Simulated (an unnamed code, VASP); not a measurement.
## Bi2Se3: VASP beside the unnamed code

```
Bi Se
1.0
     2.01354    1.16252   10.01690
    -2.01354    1.16252   10.01690
     0.00000   -2.32504   10.01690
Bi Se
2 3
Direct
  0.40026 0.40026 0.40026
  0.59974 0.59974 0.59974
  0.00000 0.00000 0.00000
  0.21164 0.21164 0.21164
  0.78836 0.78836 0.78836
```

Change from the starting cell: strain -0.025 along x and y, +0.050 along z, atoms carried along.

Alike in both runs: task single point; functional PBEsol; k mesh 12 × 12 × 12; occupations gaussian, width 0.03 eV; no spin polarisation.

```csv
,VASP,unnamed code
version,VASP 6.6.1,unnamed code
potentials or method,"VASP PAW PBE potentials, release 64 (Bi_d, Se)","scalar-relativistic, plane waves, PAW"
plane-wave cutoff (eV),500,420
valence electrons in the cell,48,78
```

The unnamed code gave:

| Quantity | Value |
| --- | --- |
| gap on the k mesh at the Fermi level (eV) | 0.37 |
| least direct gap on the mesh (eV) | 0.37 |
| pressure (GPa) | 0.1 |
| traceless stress, the component that is largest in VASP (GPa) | -2.23 |
| rms of the force components (eV/Å) | 0.076 |

Task: What did VASP give for the same quantities?

Result: gap on the k mesh at the Fermi level (eV): 0.37; least direct gap on the mesh (eV): 0.37; pressure (GPa): 0.1; traceless stress, the component that is largest in VASP (GPa): -2.22; rms of the force components (eV/Å): 0.071.

VASP's potentials were made for PBE, not for PBEsol. Atom by atom the forces differ by 0.008 eV/Å (rms over components). VASP's potentials hold 48 valence electrons a cell and the unnamed code's 78, so a difference there can come from the potentials and not from the codes.

Spin-orbit coupling is off throughout.

Cost of the runs:

|  | VASP | unnamed code |
| --- | --- | --- |
| wall time | not given | 33 s |
| run on | 1 core | 2 threads |
| processor | Intel Xeon Platinum 8259CL (Skylake/Cascade Lake) | Intel Xeon Platinum 8259CL (Skylake/Cascade Lake) |
| launch command | `mpirun -np 1 vasp_std > vasp.out` | `dft run input.yaml --threads 2 --pin off --max-ram 5120MiB --backend cpu --events-out ev --progress --plain --runs-dir out` |

Each time is that of a single run on a shared host, so it is rough. A time includes anything else that the run computed. The unnamed code was a development build.
